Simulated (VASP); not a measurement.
A run of VASP 6.6.1 is set up as follows.

File INCAR:

```
SYSTEM = Y
ALGO = Normal
DIPOL = 0.5 0.5 0.294
EDIFF = 1E-6
ENCUT = 400
GGA = PE
GGA_COMPAT = .False.
IDIPOL = 3
ISIF = 2
ISMEAR = 0
LASPH = .True.
LCHARG = .True.
LDIPOL = .True.
LELF = .True.
LREAL = .False.
LVACPOTAV = .True.
LVHAR = .True.
LWAVE = .False.
NBANDS = 12
NELM = 120
NELMDL = -8
PREC = Accurate
SIGMA = 0.1
```

KPOINTS

```
k-points
0
Gamma
  6 6 1
  0 0 0
```

File POSCAR:

```
Y
1.0
    3.1890565634      0.0000000000      0.0000000000
    0.0000000000      3.1890565634      0.0000000000
    0.0000000000      0.0000000000     23.8000000000
Y
1
Direct
    0.5000000000      0.5000000000      0.2941176471
```

Potentials or basis: VASP PAW PBE potentials, release 64 (Y_sv).

Run with:

```bash
$ cat potpaw_PBE.64/Y_sv/POTCAR > POTCAR
$ mpirun -np 1 vasp_std > vasp.out
```

Q: What does it give for the band gap on the k mesh?

A: Zero (an odd number of electrons rules out a gap without spin polarisation).

Cost: the PBE single point behind this needed 44 s (wall time) on one MPI rank of Intel Xeon 8481C. The host was shared with other jobs.
